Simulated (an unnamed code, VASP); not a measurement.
# Two plane-wave programs on Ga3H

```
Ga H
1.0
     0.00000    3.13878    3.13878
     3.13878    0.00000    3.13878
     3.13878    3.13878    0.00000
Ga H
3 1
Direct
  0.00000 0.00000 0.00000
  0.25000 0.25000 0.25000
  0.75000 0.75000 0.75000
  0.50000 0.50000 0.50000
```

Alike in both runs: task relaxation of cell and atoms; functional PBE; k mesh 12 × 12 × 12; occupations gaussian, width 0.1 eV; no spin polarisation.

|  | VASP | unnamed code |
| --- | --- | --- |
| version | VASP 6.6.1 | unnamed code |
| potentials or method | VASP PAW PBE potentials, release 64 (Ga_d, H) | scalar-relativistic, plane waves, PAW |
| plane-wave cutoff (eV) | 600 | 420 |
| valence electrons in the cell | 40 | 40 |

|  | VASP | unnamed code | unnamed code less VASP |
| --- | --- | --- | --- |
| gap on the k mesh at the Fermi level, each at its own relaxed structure (eV) | none | none | - |
| relaxed volume (Å³/atom) | 15.36 | 15.35 | -0.002 |
| relaxed length of the cell vector where the two differ most in proportion (Å) | 4.429 | 4.429 | -0.0001 |

A gap of «none» marks a metal or a gap that the smearing closes.

Cost of the runs:

|  | VASP | unnamed code |
| --- | --- | --- |
| wall time | not given | 41 s |
| run on | 1 core | 1 thread |
| processor | Intel Xeon 8259CL | Arm Neoverse N1 |
| launch command | `mpirun -np 1 vasp_std > vasp.out` | `dft run input.yaml --threads 1 --pin off --max-ram 2560MiB --backend cpu --events-out ev --progress --plain --runs-dir out` |

Each time is that of a single run on a shared host, so it is rough. The unnamed code's time covers its whole relaxation, of 3 steps. The unnamed code was a development build. These times show the scale of the cost.
